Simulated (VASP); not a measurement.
# B3C2 (P6_3/mmc) in VASP: single point with PBE

Aim: the single point of B3C2 with PBE.

Everything below comes from runs of VASP 6.6.1. Logs are shortened: lines on timing, memory, paths and dates and some standing lists are left out, and cuts for length are marked.

## (1) The cell of the first run

The structure is hexagonal, space group P6_3/mmc (No. 194). The conventional cell has a = 2.700 Å, b = 2.700 Å, c = 10.267 Å, α = 90.00°, β = 90.00°, γ = 120.00°. Within 2.1 Å of B (site symmetry -6m2) lie 3 C at 1.56 Å. Within 2.4 Å of B (site symmetry 3m) lie 4 C at 1.73 to 1.77 Å and 6 B at 2.29 to 2.33 Å. Within 2.1 Å of C (site symmetry -6m2) lie 5 B at 1.56 to 1.73 Å. C (site symmetry -3m) has 6 B at 1.77 Å within 2.3 Å.

## (2) Single point, PBE

INCAR

```
SYSTEM = B3C2
  ALGO = Normal
  EDIFF = 1E-6
  ENCUT = 600
  GGA = PE
  GGA_COMPAT = .FALSE.
  ISIF = 2
  ISMEAR = 0
  LASPH = .TRUE.
  LCHARG = .TRUE.
  LELF = .TRUE.
  LREAL = .FALSE.
  LVHAR = .TRUE.
  LWAVE = .FALSE.
  NBANDS = 28
  NELM = 120
  PREC = Accurate
  SIGMA = 0.2
```

KPOINTS

```
k-points
0
G
  6 6 2
  0 0 0
```

POSCAR

```
B3C2
1.0
    2.6997162404      0.0000000000      0.0000000000
   -1.3498581202      2.3380228472      0.0000000000
    0.0000000000      0.0000000000     10.2674083423
B C
6 4
Direct
    0.0000000000      0.0000000000      0.2500000000
    0.3333333333      0.6666666667      0.0813921770
    0.3333333333      0.6666666667      0.4186078230
    0.0000000000      0.0000000000      0.7500000000
    0.6666666667      0.3333333333      0.9186078230
    0.6666666667      0.3333333333      0.5813921770
    0.3333333333      0.6666666667      0.2500000000
    0.6666666667      0.3333333333      0.7500000000
    0.0000000000      0.0000000000      0.5000000000
    0.0000000000      0.0000000000      0.0000000000
```

Potentials or basis: VASP PAW PBE potentials, release 64 (B, C).

Command:

```
$ cat potpaw_PBE.64/B/POTCAR potpaw_PBE.64/C/POTCAR > POTCAR
$ mpirun -np 1 vasp_std > vasp.out
```

OUTCAR:

```text
SYSTEM = B3C2
   EDIFF = 1E-6
   ENCUT = 600
   GGA = PE
   ISIF = 2
   ISMEAR = 0
   LASPH = .TRUE.
   LREAL = .FALSE.
   NELM = 120
   PREC = Accurate

 ion  position               nearest neighbor table
   1  0.000  0.000  0.250-   7 1.56   7 1.56   7 1.56
   2  0.333  0.667  0.081-   7 1.73  10 1.77  10 1.77  10 1.77
   3  0.333  0.667  0.419-   7 1.73   9 1.77   9 1.77   9 1.77
   4  0.000  0.000  0.750-   8 1.56   8 1.56   8 1.56
   5  0.667  0.333  0.919-   8 1.73  10 1.77  10 1.77  10 1.77
   6  0.667  0.333  0.581-   8 1.73   9 1.77   9 1.77   9 1.77
   7  0.333  0.667  0.250-   1 1.56   1 1.56   1 1.56   3 1.73   2 1.73
   8  0.667  0.333  0.750-   4 1.56   4 1.56   4 1.56   6 1.73   5 1.73
   9  0.000  0.000  0.500-   3 1.77   6 1.77   6 1.77   3 1.77   6 1.77   3 1.77
  10  0.000  0.000  0.000-   2 1.77   5 1.77   5 1.77   2 1.77   5 1.77   2 1.77

  LATTYP: Found a hexagonal cell.
 ALAT       =     2.6997162404
 C/A-ratio  =     3.8031435262

  Lattice vectors:

 A1 = (   2.6997162404,   0.0000000000,   0.0000000000)
 A2 = (  -1.3498581202,   2.3380228472,   0.0000000000)
 A3 = (   0.0000000000,   0.0000000000,  10.2674083423)

Analysis of symmetry for initial positions (statically):
=====================================================================
 Subroutine PRICEL returns:
 Original cell was already a primitive cell.

 Routine SETGRP: Setting up the symmetry group for a
 hexagonal supercell.

 Subroutine GETGRP returns: Found 24 space group operations
 (whereof 12 operations were pure point group operations)
 out of a pool of 24 trial point group operations.

The static configuration has the point symmetry D_3d.
 The point group associated with its full space group is D_6h.

Analysis of symmetry for dynamics (positions and initial velocities):
=====================================================================
 Subroutine PRICEL returns:
 Original cell was already a primitive cell.

 Routine SETGRP: Setting up the symmetry group for a
 hexagonal supercell.

 Subroutine GETGRP returns: Found 24 space group operations
 (whereof 12 operations were pure point group operations)
 out of a pool of 24 trial point group operations.

The dynamic configuration has the point symmetry D_3d.
 The point group associated with its full space group is D_6h.

 Subroutine INISYM returns: Found 24 space group operations
 (whereof 12 operations are pure point group operations),
 and found     1 'primitive' translations

----------------------------------------------------------------------------------------

                                     Primitive cell

  volume of cell :      64.8079

  direct lattice vectors                    reciprocal lattice vectors
     2.699716240  0.000000000  0.000000000     0.370409299  0.213855908  0.000000000
    -1.349858120  2.338022847  0.000000000     0.000000000  0.427711817  0.000000000
     0.000000000  0.000000000 10.267408342     0.000000000  0.000000000  0.097395561

  length of vectors
     2.699716240  2.699716240 10.267408342     0.427711817  0.427711817  0.097395561

  position of ions in fractional coordinates (direct lattice)
     0.000000000  0.000000000  0.250000000
     0.333333333  0.666666667  0.081392177
     0.333333333  0.666666667  0.418607823
     0.000000000  0.000000000  0.750000000
     0.666666667  0.333333333  0.918607823
     0.666666667  0.333333333  0.581392177
     0.333333333  0.666666667  0.250000000
     0.666666667  0.333333333  0.750000000
     0.000000000  0.000000000  0.500000000
     0.000000000  0.000000000  0.000000000

  ion indices of the primitive-cell ions
   primitive index   ion index
                 1           1
                 2           2
                 3           3
                 4           4
                 5           5
                 6           6
                 7           7
                 8           8
                 9           9
                10          10

----------------------------------------------------------------------------------------

 KPOINTS: k-points

Automatic generation of k-mesh.
 Grid dimensions read from file:
 generate k-points for:    6    6    2

 Generating k-lattice:

  Cartesian coordinates                     Fractional coordinates (reciprocal lattice)
     0.061734883  0.035642651  0.000000000     0.166666667 -0.000000000  0.000000000
     0.000000000  0.071285303  0.000000000     0.000000000  0.166666667  0.000000000
     0.000000000  0.000000000  0.048697781     0.000000000  0.000000000  0.500000000

  Length of vectors
     0.071285303  0.071285303  0.048697781

  Shift w.r.t. Gamma in fractional coordinates (k-lattice)
     0.000000000  0.000000000  0.000000000

 Subroutine IBZKPT returns following result:
 ===========================================

 Found     14 irreducible k-points:

 Following reciprocal coordinates:
            Coordinates               Weight
  0.000000  0.000000  0.000000      1.000000
  0.166667 -0.000000  0.000000      6.000000
  0.333333 -0.000000  0.000000      6.000000
  0.500000 -0.000000  0.000000      3.000000
  0.166667  0.166667  0.000000      6.000000
  0.333333  0.166667  0.000000     12.000000
  0.333333  0.333333  0.000000      2.000000
  0.000000  0.000000  0.500000      1.000000
  0.166667 -0.000000  0.500000      6.000000
  0.333333 -0.000000  0.500000      6.000000
  0.500000 -0.000000  0.500000      3.000000
  0.166667  0.166667  0.500000      6.000000
  0.333333  0.166667  0.500000     12.000000
  0.333333  0.333333  0.500000      2.000000
   k-points           NKPTS =     14   k-points in BZ     NKDIM =     14   number of bands    NBANDS=     28
   number of dos      NEDOS =    301   number of ions     NIONS =     10
   total plane-waves  NPLWV =  48384
   dimension x,y,z NGX =    24 NGY =   24 NGZ =   84
   dimension x,y,z NGXF=    48 NGYF=   48 NGZF=  168
   ions per type =               6   4
   NGX,Y,Z   is equivalent  to a cutoff of  14.78, 14.78, 13.60 a.u.
   NGXF,Y,Z  is equivalent  to a cutoff of  29.56, 29.56, 27.20 a.u.
 SYSTEM =  B3C2
   PREC   = accura    normal or accurate (medium, high low for compatibility)
   ISTART =      0    job   : 0-new  1-cont  2-samecut
   ICHARG =      2    charge: 1-file 2-atom 10-const
   ISPIN  =      1    spin polarized calculation?
   LNONCOLLINEAR =      F non collinear calculations
   LSORBIT =      F    spin-orbit coupling
   LASPH  =      T    aspherical Exc in radial PAW
   ENCUT  =  600.0 eV  44.10 Ry    6.64 a.u.   5.39  5.39 20.51*2*pi/ulx,y,z
   NELM   =    120;   NELMIN=  2; NELMDL= -5     # of ELM steps
   EDIFF  = 0.1E-05   stopping-criterion for ELM
   LREAL  =      F    real-space projection
   EDIFFG = 0.1E-04   stopping-criterion for IOM
   NSW    =      0    number of steps for IOM
   IBRION =     -1    ionic relax: 0-MD 1-quasi-New 2-CG
   NFREE  =      0    steps in history (QN), initial steepest desc. (CG)
   ISIF   =      2    stress and relaxation
   ISYM   =      2    0-nonsym 1-usesym 2-fastsym
   POTIM  = 0.5000    time-step for ionic-motion
   TEBEG  =    0.0;   TEEND  =   0.0 temperature during run
   PSTRESS=    0.0 pullay stress
   NELECT =      34.0000    total number of electrons
   NUPDOWN=      -1.0000    fix difference up-down
   EMIN   =  10.00;   EMAX   =-10.00  energy-range for DOS
   EFERMI =   0.00;   METHOD = LEGACY
   ISMEAR =     0;   SIGMA  =   0.20  broadening in eV -4-tet -1-fermi 0-gaus
   EFERMI_NEDOS =   21; number of points for ismear=-14 and -15
   IALGO  =     38    algorithm
   IMIX   =      4    mixing-type and parameters
     AMIX     =   0.40;   BMIX     =  1.00
     AMIX_MAG =   1.60;   BMIX_MAG =  1.00
  volume/ion in A,a.u.               =       6.48        43.73
  Fermi-wavevector in a.u.,A,eV,Ry     =   1.320359  2.495116 23.719674  1.743347
  Thomas-Fermi vector in A             =   2.450190
   LORBIT       =      0    0 simple, 1 ext, 2 COOP (PROOUT), +10 PAW based schemes
   GGA     = PE    functional components
   LHFCALC =     F    Hartree Fock is set to
   AEXX    =    0.0000 exact exchange contribution
   IVDW    =     0    specifies the selected vdW correction
   LEPSILON=     F    determine dielectric tensor
   LRPA    =     F    only Hartree local field effects (RPA)
 non-spin polarized calculation
 Gauss-broadening in eV      SIGMA  =   0.20
  energy-cutoff  :      600.00
  volume of cell :       64.81
 maximum number of plane-waves:      2214
 NGX is ok and might be reduce to    24

 number of electron      34.0000003 magnetization

 Free energy of the ion-electron system (eV)
  ---------------------------------------------------
  ext. energy  EPLUGINS =         0.00000000
  ---------------------------------------------------
  free energy    TOTEN  =       -69.84089273 eV

  energy without entropy =      -69.79825654  energy(sigma->0) =      -69.81957463

 E-fermi :   9.4221     XC(G=0): -12.4575

 val. band max:        9.2794513478   @ k =   0.3333   0.3333   0.0000
 cond. band min:       9.5149943046   @ k =   0.3333   0.1667   0.0000
 fundamental gap:      0.2355429568
 Fermi energy:         9.4220601658

 k-point     1 :       0.0000    0.0000    0.0000
  band No.  band energies     occupation
      1     -10.3472      2.00000
      2      -9.5065      2.00000
      3      -9.0997      2.00000
      4      -7.3122      2.00000
      5      -3.8809      2.00000
      6      -0.8019      2.00000
[... 20 lines left out ...]
     27      16.4545      0.00000
     28      16.5829      0.00000

 k-point     2 :       0.1667   -0.0000    0.0000
  band No.  band energies     occupation
      1      -9.7609      2.00000
      2      -8.9083      2.00000
      3      -8.5534      2.00000
      4      -6.7874      2.00000
      5      -3.2802      2.00000
      6      -0.2529      2.00000
[... 364 lines left out ...]
 k-point    14 :       0.3333    0.3333    0.5000
  band No.  band energies     occupation
      1      -4.7804      2.00000
      2      -4.7804      2.00000
      3      -3.9876      2.00000
      4      -3.9876      2.00000
      5      -1.7904      2.00000
      6      -1.7904      2.00000
[... 20 lines left out ...]
     27      19.1297      0.00000
     28      19.2443      0.00000

------------------------ aborting loop because EDIFF is reached ----------------------------------------

  FORCE on cell =-STRESS in cart. coord.  units (eV):
  Direction    XX          YY          ZZ          XY          YZ          ZX
  --------------------------------------------------------------------------------------
  -------------------------------------------------------------------------------------
  Total       -0.1454841     -0.1454841     -0.2608630     -0.0000000      0.0000000      0.0000000
  in kB       -3.5966522     -3.5966522     -6.4490433     -0.0000000      0.0000000      0.0000000
  external PRESSURE =      -4.5474493 kB  Pullay stress =       0.0000000 kB

 VOLUME and BASIS-vectors are now :
 -----------------------------------------------------------------------------
  energy-cutoff  :      600.00
  volume of cell :       64.81
      direct lattice vectors                 reciprocal lattice vectors
     2.699716240  0.000000000  0.000000000     0.370409299  0.213855908  0.000000000
    -1.349858120  2.338022847  0.000000000     0.000000000  0.427711817  0.000000000
     0.000000000  0.000000000 10.267408342     0.000000000  0.000000000  0.097395561

 POSITION                                       TOTAL-FORCE (eV/Angst)
 -----------------------------------------------------------------------------------
      0.00000      0.00000      2.56685         0.000000     -0.000000     -0.000000
     -0.00000      1.55868      0.83569        -0.000000      0.000000      0.021802
     -0.00000      1.55868      4.29802        -0.000000     -0.000000     -0.021802
      0.00000      0.00000      7.70056        -0.000000      0.000000     -0.000000
      1.34986      0.77934      9.43172        -0.000000      0.000000     -0.021802
      1.34986      0.77934      5.96939        -0.000000      0.000000      0.021802
     -0.00000      1.55868      2.56685         0.000000      0.000000     -0.000000
      1.34986      0.77934      7.70056        -0.000000     -0.000000      0.000000
      0.00000      0.00000      5.13370        -0.000000     -0.000000      0.000000
      0.00000      0.00000      0.00000        -0.000000     -0.000000      0.000000
 -----------------------------------------------------------------------------------
    total drift:                               -0.000000      0.000000      0.000000

  FREE ENERGIE OF THE ION-ELECTRON SYSTEM (eV)
  ---------------------------------------------------
  free  energy   TOTEN  =       -69.8408927333 eV

  energy  without entropy=      -69.7982565366  energy(sigma->0) =      -69.81957463
```

It took 32 s on 1 thread of Intel Xeon (Emerald Rapids), shared host; peak memory 0.2 GiB.

What came out:

| Property | Result |
| --- | --- |
| Free energy | -69.8409 eV |
| Pressure | -0.5 GPa |
| Largest force | 0.022 eV/Å |
| Band gap on the k mesh | zero (bands 17 and 18 overlap by 3.35 eV) |

Forces in eV/Å, atoms in the order of the input:
```
B    0.000  0.000  0.000
B    0.000  0.000  0.022
B    0.000  0.000 -0.022
B    0.000  0.000  0.000
B    0.000  0.000 -0.022
B    0.000  0.000  0.022
C    0.000  0.000  0.000
C    0.000  0.000  0.000
C    0.000  0.000  0.000
C    0.000  0.000  0.000
```

Caveat: the k points lie up to 0.45 Å⁻¹ apart, too coarse for converged energies and pressures of a metal.

The gap in the log of VASP goes by the Fermi energy; the results here count the filled bands.